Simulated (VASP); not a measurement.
Here is a VASP 6.6.1 calculation.

The input INCAR:

```
SYSTEM = GeOs2
PREC = Accurate
ENCUT = 520
EDIFF = 1E-6
ISMEAR = 0
SIGMA = 0.05
LREAL = .False.
LASPH = .True.
NELM = 80
ALGO = Fast
ISIF = 2
LWAVE = .False.
LCHARG = .False.
GGA = PS
NBANDS = 22
```

KPOINTS

```
regular mesh
0
Gamma
  10 10 10
  0 0 0
```

Contents of POSCAR:

```
GeOs2
1.0
    0.0000000000      2.8654562557      2.8654562557
    2.8654562557      0.0000000000      2.8654562557
    2.8654562557      2.8654562557      0.0000000000
Os Ge
2 1
Direct
    0.2587246141      0.2412753859      0.2587246141
    0.7500000000      0.7500000000      0.7500000000
    0.0000000000      0.0000000000      0.0000000000
```

Potentials or basis: VASP PAW PBE potentials, release 64 (Os, Ge_d).

Launch:

```bash
$ cat potpaw_PBE.64/Os/POTCAR potpaw_PBE.64/Ge_d/POTCAR > POTCAR
$ mpirun -np 1 vasp_std > vasp.out
```

**Question.** What does it give for the largest force?

**Answer.** 0.443 eV/Å.

**Question.** Estimate the pressure.

**Answer.** 0.9 GPa.

**Question.** Estimate the band gap on the k mesh.

**Answer.** Zero (bands 15 and 16 overlap by 3.73 eV).

Forces in eV/Å, atoms in the order of the input:
```
Os   0.000 -0.443  0.000
Os   0.000  0.017  0.000
Ge   0.000  0.426  0.000
```

Caveat: the cell differs from its parent crystal (atom 1 (Os) moved 0.05 Å along y); the PAW data sets were made with another functional, which shifts forces and pressure a little; spin-orbit coupling is left out, which moves the levels of the heavy elements.

Run time: the PBEsol single point behind this (3 atoms in its input) took 5.4 min (wall time) on one MPI rank of Intel Xeon 8259CL. The host was shared with other jobs.
